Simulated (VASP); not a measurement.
A run of VASP 6.6.1 is set up as follows.

INCAR

```
  PREC = Accurate
  ENCUT = 500
  EDIFF = 1E-6
  ISMEAR = 0
  SIGMA = 0.05
  LREAL = F
  LASPH = T
  NELM = 120
  ALGO = Normal
  ISIF = 2
  LWAVE = F
  LCHARG = T
  GGA = RE
  IVDW = 13
  LELF = T
  LVHAR = T
  NBANDS = 18
  GGA_COMPAT = F
```

Contents of KPOINTS:

```
Automatic mesh
0
Gamma
  8 8 6
```

Contents of POSCAR:

```
PtS2
1.0
    3.5839365110      0.0000000001      0.0000000000
   -1.7919682556      3.1037800640      0.0000000000
    0.0000000000      0.0000000000      4.6464654680
Pt S
1 2
Direct
    0.0000000000      0.0000000000      0.0000000000
    0.3333333333      0.6666666667      0.2603776451
    0.6666666667      0.3333333333      0.7396223549
```

Potentials or basis: VASP PAW PBE potentials, release 64 (Pt, S).

Run with:

```sh
$ cat potpaw_PBE.64/Pt/POTCAR potpaw_PBE.64/S/POTCAR > POTCAR
$ mpirun -np 1 vasp_std > vasp.out
```

Q: Estimate the dispersion energy per atom.

A: -0.865 eV.

Q: Estimate the pressure.

A: -2.6 GPa.

Q: Predict the largest force.

A: 0.047 eV/Å.

Q: Estimate the band gap on the k mesh.

A: 0.11 eV (least direct gap 0.94 eV).

Stress tensor (GPa, compression positive):
```
-2.67  0.00  0.00
 0.00 -2.67  0.00
 0.00  0.00 -2.44
```

Caveat: the PAW data sets were made with another functional, which shifts forces and pressure a little; spin-orbit coupling is left out, which moves the levels of the heavy elements. A k mesh can miss the band edges.

The revPBE+D4 single point behind this (3 atoms in its input) took 34 s (wall time) on one MPI rank of Intel Xeon 8481C. The host was shared, so the time is rough.
